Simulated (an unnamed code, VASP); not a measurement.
# Two plane-wave programs on GaN

File INCAR:

```
SYSTEM = GaN
PREC = Accurate
ENCUT = 520
EDIFF = 1E-6
ISMEAR = 0
SIGMA = 0.05
LREAL = .False.
LASPH = .True.
NELM = 80
ALGO = Normal
ISIF = 2
LWAVE = .False.
LCHARG = .True.
GGA = PE
LELF = .True.
LVHAR = .True.
NBANDS = 16
```

File KPOINTS:

```
Automatic mesh
0
Gamma
  10 10 10
  0 0 0
```

Contents of POSCAR:

```
GaN
1.0
    0.0000000000      2.2535006075      2.2535006075
    2.2535006075      0.0000000000      2.2535006075
    2.2535006075      2.2535006075      0.0000000000
Ga N
1 1
Direct
    0.0000000000      0.0000000000      0.0000000000
    0.7500000000      0.7500000000      0.8206008355
```

Input for the unnamed code:

```yaml
crystal:
  lattice:
    - [0.0, 2.2535006075, 2.2535006075]
    - [2.2535006075, 0.0, 2.2535006075]
    - [2.2535006075, 2.2535006075, 0.0]
  atoms:
    - { symbol: Ga, position: [0.0, 0.0, 0.0] }
    - { symbol: "N", position: [0.75, 0.75, 0.8206008355] }
basis:
  ecutwfc: 420
kpoints:
  mp_grid: { grid: [10, 10, 10] }
hamiltonian:
  xc: pbe
scf:
  occupations: { method: gaussian, width: 0.05 }
output:
  forces: true
  stress: true
  eigenvalues: true
```

Change from the starting cell: all N atoms moved +0.225 Å, as atom 2 along Cartesian [1 1 0].

Alike in both runs: task single point; functional PBE; k mesh 10 × 10 × 10; occupations gaussian, width 0.05 eV; no spin polarisation.

|  | VASP | unnamed code |
| --- | --- | --- |
| version | VASP 6.6.1 | unnamed code |
| potentials or method | VASP PAW PBE potentials, release 64 (Ga_d, N), cutoff 520 eV | scalar-relativistic, plane waves, PAW |
| valence electrons in the cell | 18 | 18 |

VASP gave:

```
gap on the k mesh at the Fermi level (eV)                     : 1.44
least direct gap on the mesh (eV)                             : 1.44
pressure (GPa)                                                : 10.1
traceless stress, the component that is largest in VASP (GPa) : 10.63
rms of the force components (eV/Å)                            : 1.902
```

Q: Which values does the unnamed code return?

A: gap on the k mesh at the Fermi level (eV): 1.44; least direct gap on the mesh (eV): 1.44; pressure (GPa): 10.3; traceless stress, the component that is largest in VASP (GPa): 10.93; rms of the force components (eV/Å): 1.940.

Atom by atom the forces differ by 0.039 eV/Å (rms over components). The functional is the same, so the differences come from potentials, cutoffs and numerics.
